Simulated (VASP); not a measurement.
# AlN (P6_3/mmc) in VASP: a series of runs

AlN is run at these levels: LDA, r2SCAN; tasks: relaxation of cell and atoms.

Everything below comes from runs of VASP 6.6.1. Logs are shortened: lines on timing, memory, paths and dates and some standing lists are left out, and cuts for length are marked.

### 1 The cell of the first run

The structure is hexagonal, space group P6_3/mmc (No. 194). The conventional cell has a = 2.856 Å, b = 2.856 Å, c = 4.883 Å, α = 90.00°, β = 90.00°, γ = 120.00°. Al (site symmetry -3m) has 6 N at 2.05 Å and 2 Al at 2.44 Å within 2.7 Å. N (site symmetry -6m2) has 6 Al at 2.05 Å within 2.7 Å.

### 2 Relaxation of cell and atoms, LDA

File INCAR:

```
SYSTEM = AlN
  ALGO = Normal
  EDIFF = 1E-6
  EDIFFG = -0.005
  ENCUT = 600
  GGA = CA
  IBRION = 2
  ISIF = 3
  ISMEAR = -1
  LASPH = .TRUE.
  LCHARG = .FALSE.
  LREAL = .FALSE.
  LWAVE = .FALSE.
  NELM = 100
  NSW = 80
  PREC = Accurate
  SIGMA = 0.02
```

File KPOINTS:

```
k-points
0
G
  12 12 6
  0 0 0
```

File POSCAR:

```
AlN
1.0
    2.8557215705      0.0000000000      0.0000000000
   -1.4278607853      2.4731274262      0.0000000000
    0.0000000000      0.0000000000      4.8831001135
Al N
2 2
Direct
    0.0000000000      0.0000000000      0.0000000000
    0.0000000000      0.0000000000      0.5000000000
    0.3333333333      0.6666666667      0.2500000000
    0.6666666667      0.3333333333      0.7500000000
```

Potentials or basis: VASP PAW LDA potentials, release 64 (Al, N).

Command:

```sh
> cat potpaw_LDA.64/Al/POTCAR potpaw_LDA.64/N/POTCAR > POTCAR
> mpirun -np 1 vasp_std > vasp.out
```

OUTCAR:

```text
SYSTEM = AlN
   EDIFF = 1E-6
   EDIFFG = -0.005
   ENCUT = 600
   GGA = CA
   IBRION = 2
   ISIF = 3
   ISMEAR = -1
   LASPH = .TRUE.
   LREAL = .FALSE.
   NELM = 100
   NSW = 80
   PREC = Accurate

 ion  position               nearest neighbor table
   1  0.000  0.000  0.000-   3 2.05   4 2.05   4 2.05   3 2.05   4 2.05   3 2.05   2 2.44   2 2.44

   2  0.000  0.000  0.500-   3 2.05   4 2.05   4 2.05   3 2.05   4 2.05   3 2.05   1 2.44   1 2.44

   3  0.333  0.667  0.250-   1 2.05   2 2.05   1 2.05   2 2.05   1 2.05   2 2.05
   4  0.667  0.333  0.750-   1 2.05   2 2.05   1 2.05   2 2.05   1 2.05   2 2.05

  LATTYP: Found a hexagonal cell.
 ALAT       =     2.8557215705
 C/A-ratio  =     1.7099356478

  Lattice vectors:

 A1 = (   2.8557215705,   0.0000000000,   0.0000000000)
 A2 = (  -1.4278607853,   2.4731274262,   0.0000000000)
 A3 = (   0.0000000000,   0.0000000000,   4.8831001135)

Analysis of symmetry for initial positions (statically):
=====================================================================
 Subroutine PRICEL returns:
 Original cell was already a primitive cell.

 Routine SETGRP: Setting up the symmetry group for a
 hexagonal supercell.

 Subroutine GETGRP returns: Found 24 space group operations
 (whereof 12 operations were pure point group operations)
 out of a pool of 24 trial point group operations.

The static configuration has the point symmetry D_3d.
 The point group associated with its full space group is D_6h.

Analysis of symmetry for dynamics (positions and initial velocities):
=====================================================================
 Subroutine PRICEL returns:
 Original cell was already a primitive cell.

 Routine SETGRP: Setting up the symmetry group for a
 hexagonal supercell.

 Subroutine GETGRP returns: Found 24 space group operations
 (whereof 12 operations were pure point group operations)
 out of a pool of 24 trial point group operations.

The dynamic configuration has the point symmetry D_3d.
 The point group associated with its full space group is D_6h.

 Subroutine INISYM returns: Found 24 space group operations
 (whereof 12 operations are pure point group operations),
 and found     1 'primitive' translations

----------------------------------------------------------------------------------------

                                     Primitive cell

  volume of cell :      34.4872

  direct lattice vectors                    reciprocal lattice vectors
     2.855721571  0.000000000  0.000000000     0.350174194  0.202173165  0.000000000
    -1.427860785  2.473127426  0.000000000     0.000000000  0.404346331  0.000000000
     0.000000000  0.000000000  4.883100114     0.000000000  0.000000000  0.204787937

  length of vectors
     2.855721571  2.855721571  4.883100114     0.404346331  0.404346331  0.204787937

  position of ions in fractional coordinates (direct lattice)
     0.000000000  0.000000000  0.000000000
     0.000000000  0.000000000  0.500000000
     0.333333333  0.666666667  0.250000000
     0.666666667  0.333333333  0.750000000

  ion indices of the primitive-cell ions
   primitive index   ion index
                 1           1
                 2           2
                 3           3
                 4           4

----------------------------------------------------------------------------------------

 KPOINTS: k-points

Automatic generation of k-mesh.
 Grid dimensions read from file:
 generate k-points for:   12   12    6

 Generating k-lattice:

  Cartesian coordinates                     Fractional coordinates (reciprocal lattice)
     0.029181183  0.016847764  0.000000000     0.083333333  0.000000000  0.000000000
     0.000000000  0.033695528  0.000000000     0.000000000  0.083333333  0.000000000
     0.000000000  0.000000000  0.034131323     0.000000000  0.000000000  0.166666667

  Length of vectors
     0.033695528  0.033695528  0.034131323

  Shift w.r.t. Gamma in fractional coordinates (k-lattice)
     0.000000000  0.000000000  0.000000000

 Subroutine IBZKPT returns following result:
 ===========================================

 Found     76 irreducible k-points:

 Following reciprocal coordinates:
            Coordinates               Weight
  0.000000  0.000000  0.000000      1.000000
  0.083333 -0.000000  0.000000      6.000000
  0.166667 -0.000000  0.000000      6.000000
  0.250000  0.000000  0.000000      6.000000
  0.333333  0.000000  0.000000      6.000000
  0.416667 -0.000000  0.000000      6.000000
[... 16 lines left out ...]
  0.250000  0.000000  0.166667     12.000000
  0.333333  0.000000  0.166667     12.000000
 [... further k-points ...]
   k-points           NKPTS =     76   k-points in BZ     NKDIM =     76   number of bands    NBANDS=     12
   number of dos      NEDOS =    301   number of ions     NIONS =      4
   total plane-waves  NPLWV =  23040
   dimension x,y,z NGX =    24 NGY =   24 NGZ =   40
   dimension x,y,z NGXF=    48 NGYF=   48 NGZF=   80
   ions per type =               2   2
   NGX,Y,Z   is equivalent  to a cutoff of  13.97, 13.97, 13.62 a.u.
   NGXF,Y,Z  is equivalent  to a cutoff of  27.94, 27.94, 27.24 a.u.
 SYSTEM =  AlN
   PREC   = accura    normal or accurate (medium, high low for compatibility)
   ISTART =      0    job   : 0-new  1-cont  2-samecut
   ICHARG =      2    charge: 1-file 2-atom 10-const
   ISPIN  =      1    spin polarized calculation?
   LNONCOLLINEAR =      F non collinear calculations
   LSORBIT =      F    spin-orbit coupling
   LASPH  =      T    aspherical Exc in radial PAW
   ENCUT  =  600.0 eV  44.10 Ry    6.64 a.u.   5.70  5.70  9.75*2*pi/ulx,y,z
   NELM   =    100;   NELMIN=  2; NELMDL= -5     # of ELM steps
   EDIFF  = 0.1E-05   stopping-criterion for ELM
   LREAL  =      F    real-space projection
   EDIFFG = -.5E-02   stopping-criterion for IOM
   NSW    =     80    number of steps for IOM
   IBRION =      2    ionic relax: 0-MD 1-quasi-New 2-CG
   NFREE  =      1    steps in history (QN), initial steepest desc. (CG)
   ISIF   =      3    stress and relaxation
   ISYM   =      2    0-nonsym 1-usesym 2-fastsym
   POTIM  = 0.5000    time-step for ionic-motion
   TEBEG  =    0.0;   TEEND  =   0.0 temperature during run
   PSTRESS=    0.0 pullay stress
   NELECT =      16.0000    total number of electrons
   NUPDOWN=      -1.0000    fix difference up-down
   EMIN   =  10.00;   EMAX   =-10.00  energy-range for DOS
   EFERMI =   0.00;   METHOD = LEGACY
   ISMEAR =    -1;   SIGMA  =   0.02  broadening in eV -4-tet -1-fermi 0-gaus
   EFERMI_NEDOS =   21; number of points for ismear=-14 and -15
   IALGO  =     38    algorithm
   IMIX   =      4    mixing-type and parameters
     AMIX     =   0.40;   BMIX     =  1.00
     AMIX_MAG =   1.60;   BMIX_MAG =  1.00
  volume/ion in A,a.u.               =       8.62        58.18
  Fermi-wavevector in a.u.,A,eV,Ry     =   1.267347  2.394938 21.853244  1.606168
  Thomas-Fermi vector in A             =   2.400500
   LORBIT       =      0    0 simple, 1 ext, 2 COOP (PROOUT), +10 PAW based schemes
   GGA     = CA    functional components
   LHFCALC =     F    Hartree Fock is set to
   AEXX    =    0.0000 exact exchange contribution
   IVDW    =     0    specifies the selected vdW correction
   LEPSILON=     F    determine dielectric tensor
   LRPA    =     F    only Hartree local field effects (RPA)
 conjugate gradient relaxation of ions
 non-spin polarized calculation
  energy-cutoff  :      600.00
  volume of cell :       34.49
 maximum number of plane-waves:      1184
 NGX is ok and might be reduce to    24

--------------------------------------- Ionic step        1  -------------------------------------------

 number of electron      16.0000000 magnetization

 Free energy of the ion-electron system (eV)
  ---------------------------------------------------
  ext. energy  EPLUGINS =         0.00000000
  ---------------------------------------------------
  free energy    TOTEN  =       -31.74747948 eV

  energy without entropy =      -31.74747948  energy(sigma->0) =      -31.74747948

 E-fermi :   9.6182     XC(G=0): -12.3580

 val. band max:        9.2348214613   @ k =   0.0000   0.0000   0.0000
 cond. band min:      13.8703760439   @ k =   0.5000   0.0000   0.3333
 fundamental gap:      4.6355545826
 Fermi energy:         9.6181966251

 k-point     1 :       0.0000    0.0000    0.0000
  band No.  band energies     occupation
      1      -7.9155      2.00000
      2      -5.0080      2.00000
      3       0.7442      2.00000
      4       8.4177      2.00000
      5       8.4177      2.00000
      6       8.6809      2.00000
      7       9.2348      2.00000
      8       9.2348      2.00000
      9      14.1452      0.00000
     10      15.4246      0.00000
     11      18.0658      0.00000
     12      21.1725      0.00000
[... 331 lines left out ...]
 k-point    24 :       0.3333    0.0000    0.1667
  band No.  band energies     occupation
      1      -5.9267      2.00000
      2      -4.1565      2.00000
      3       2.5765      2.00000
      4       3.7632      2.00000
      5       4.3701      2.00000
      6       7.1333      2.00000
      7       7.5236      2.00000
      8       8.3294      2.00000
      9      15.0324      0.00000
     10      15.3836      0.00000
     11      17.2789      0.00000
     12      18.2270      0.00000

 [... further k-points ...]

------------------------ aborting loop because EDIFF is reached ----------------------------------------

  FORCE on cell =-STRESS in cart. coord.  units (eV):
  Direction    XX          YY          ZZ          XY          YZ          ZX
  --------------------------------------------------------------------------------------
  -------------------------------------------------------------------------------------
  Total       -2.2296659     -2.2296659     -2.4451755      0.0000000     -0.0000000      0.0000000
  in kB     -103.5839296   -103.5839296   -113.5958928      0.0000000     -0.0000000      0.0000000
  external PRESSURE =    -106.9212506 kB  Pullay stress =       0.0000000 kB
[... 251 lines left out ...]
  energy  without entropy=      -31.7983763115  energy(sigma->0) =      -31.79837631

--------------------------------------- Ionic step        8  -------------------------------------------

 number of electron      15.9999999 magnetization

 Free energy of the ion-electron system (eV)
  ---------------------------------------------------
  ext. energy  EPLUGINS =         0.00000000
  ---------------------------------------------------
  free energy    TOTEN  =       -31.79837988 eV

  energy without entropy =      -31.79837988  energy(sigma->0) =      -31.79837988

 E-fermi :  10.2141     XC(G=0): -12.5619

 val. band max:        9.8076795012   @ k =   0.0000   0.0000   0.0000
 cond. band min:      14.7341270835   @ k =   0.5000   0.0000   0.3333
 fundamental gap:      4.9264475823
 Fermi energy:        10.2140588954

 k-point     1 :       0.0000    0.0000    0.0000
  band No.  band energies     occupation
      1      -7.7448      2.00000
      2      -4.6851      2.00000
      3       1.0226      2.00000
      4       8.9206      2.00000
      5       8.9206      2.00000
      6       9.2155      2.00000
      7       9.8077      2.00000
      8       9.8077      2.00000
      9      15.3282      0.00000
     10      16.3319      0.00000
     11      18.6981      0.00000
     12      22.2337      0.00000
[... 331 lines left out ...]
 k-point    24 :       0.3333    0.0000    0.1667
  band No.  band energies     occupation
      1      -5.6627      2.00000
      2      -3.7820      2.00000
      3       2.9178      2.00000
      4       4.1566      2.00000
      5       4.7732      2.00000
      6       7.6110      2.00000
      7       7.9946      2.00000
      8       8.8295      2.00000
      9      15.9314      0.00000
     10      16.0508      0.00000
     11      18.1357      0.00000
     12      19.2112      0.00000

 [... further k-points ...]

------------------------ aborting loop because EDIFF is reached ----------------------------------------

  FORCE on cell =-STRESS in cart. coord.  units (eV):
  Direction    XX          YY          ZZ          XY          YZ          ZX
  --------------------------------------------------------------------------------------
  -------------------------------------------------------------------------------------
  Total       -0.0001523     -0.0001523     -0.0004293      0.0000000      0.0000000      0.0000000
  in kB       -0.0073903     -0.0073903     -0.0208347      0.0000000      0.0000000      0.0000000
  external PRESSURE =      -0.0118718 kB  Pullay stress =       0.0000000 kB
[... 19 lines left out ...]
  FREE ENERGIE OF THE ION-ELECTRON SYSTEM (eV)
  ---------------------------------------------------
  free  energy   TOTEN  =       -31.7983798842 eV

  energy  without entropy=      -31.7983798842  energy(sigma->0) =      -31.79837988

 reached required accuracy - stopping structural energy minimisation
```

It took 39 s on 1 thread of Intel Xeon 6975P-C (Granite Rapids), shared host; peak memory 0.16 GiB.

What came out:

```yaml
Free_energy: -31.7984 eV
Relaxed_volume: 8.25 Å³/atom
Relaxed_cell: a = 2.813 Å, b = 2.813 Å, c = 4.815 Å, α = 90.00°, β = 90.00°, γ = 120.00°
Space_group_after_relaxing_to_0.1_Å: P6_3/mmc (No. 194)
Energy_gained_by_relaxing: 12.7 meV/atom
Ionic_steps: 8
Pressure_after_relaxing: 0.0 GPa
Band_gap_on_the_k_mesh: 4.93 eV (least direct gap 5.52 eV)
```

Step by step:
```tsv
step	energy change (eV)	largest force (eV/Å)	pressure (GPa)	volume (Å³)
1	0.0000	0.0000	-10.69	34.49
2	-0.0024	0.0000	11.90	31.69
3	-0.0506	0.0000	-0.14	33.04
4	-0.0506	0.0000	0.10	33.01
5	-0.0506	0.0000	0.20	32.98
6	-0.0509	0.0000	0.15	32.99
7	-0.0509	0.0000	-0.10	33.02
8	-0.0509	0.0000	0.00	33.01
```

Final structure:
```
Al N
1.0
     2.81349    0.00000    0.00000
    -1.40674    2.43655    0.00000
     0.00000    0.00000    4.81542
Al N
2 2
Cartesian
  0.0000 0.0000 0.0000
  0.0000 0.0000 2.4077
  0.0000 1.6244 1.2039
  1.4067 0.8122 3.6116
```

### 3 Relaxation of cell and atoms, r2SCAN

POSCAR is that of step 2.

File INCAR.step1:

```
  PREC = Accurate
  ENCUT = 600
  ISMEAR = -1
  SIGMA = 0.02
  LREAL = F
  LASPH = T
  NELM = 100
  GGA = PE
  ALGO = Normal
  EDIFF = 1E-4
  LWAVE = T
  LCHARG = F
```

File INCAR.step2:

```
  PREC = Accurate
  ENCUT = 600
  EDIFF = 1E-6
  ISMEAR = -1
  SIGMA = 0.02
  LREAL = F
  LASPH = T
  NELM = 100
  ALGO = Normal
  ISIF = 3
  LWAVE = F
  LCHARG = F
  METAGGA = R2SCAN
  LMIXTAU = T
  IBRION = 2
  NSW = 80
  EDIFFG = -0.005
  ISTART = 1
```

File KPOINTS:

```
regular mesh
0
Gamma
  12 12 6
```

Potentials or basis: VASP PAW PBE potentials, release 64 (Al, N).

Command:

```sh
> cat potpaw_PBE.64/Al/POTCAR potpaw_PBE.64/N/POTCAR > POTCAR
> cp INCAR.step1 INCAR
> mpirun -np 1 vasp_std > vasp.out
> cp INCAR.step2 INCAR
> mpirun -np 1 vasp_std > vasp.out
```

It took 4.4 min on 1 thread of Intel Xeon 6975P-C (Granite Rapids), shared host; peak memory 0.19 GiB.

It converged, with:

| Item | Value |
| --- | --- |
| Free energy | -37.1083 eV |
| Relaxed volume | 8.39 Å³/atom |
| Relaxed cell | a = 2.830 Å, b = 2.830 Å, c = 4.837 Å, α = 90.00°, β = 90.00°, γ = 120.00° |
| Space group after relaxing (to 0.1 Å) | P6_3/mmc (No. 194) |
| Energy gained by relaxing | 5.2 meV/atom |
| Ionic steps | 8 |
| Pressure after relaxing | 0.0 GPa |
| Band gap on the k mesh | 5.71 eV (least direct gap 6.00 eV) |

Step by step:
```
step  energy change (eV)  largest force (eV/Å)  pressure (GPa)  volume (Å³)
   1              0.0000                0.0000           -6.88        34.49
   2              0.0014                0.0000            7.70        32.67
   3             -0.0206                0.0000           -0.05        33.58
   4             -0.0206                0.0000           -0.19        33.59
   5             -0.0206                0.0000           -0.02        33.56
   6             -0.0207                0.0000           -0.11        33.58
   7             -0.0207                0.0000            0.07        33.55
   8             -0.0207                0.0000            0.04        33.56
```

Final structure:
```
CELL_PARAMETERS angstrom
2.83050 0.00000 0.00000
-1.41525 2.45128 0.00000
0.00000 0.00000 4.83657
ATOMIC_POSITIONS crystal
Al 0.00000 0.00000 0.00000
Al 0.00000 0.00000 0.50000
N 0.33333 0.66667 0.25000
N 0.66667 0.33333 0.75000
```

Levels at points of the mesh, in eV from the valence-band top:
```tsv
k point	band 6	band 7	band 8	band 9	band 10	band 11
(0.00, 0.00, 0.00)	-0.58	0.00	0.00	6.00	7.11	9.61
(0.50, 0.00, 0.00)	-3.13	-2.66	-1.18	6.04	7.24	7.41
(0.00, 0.00, 0.50)	-0.48	-0.48	-0.48	7.41	7.41	11.41
(0.50, 0.00, 0.50)	-2.79	-2.00	-2.00	6.45	6.45	7.84
```

Caveat: the PAW data sets were made with another functional, which shifts forces and pressure a little.
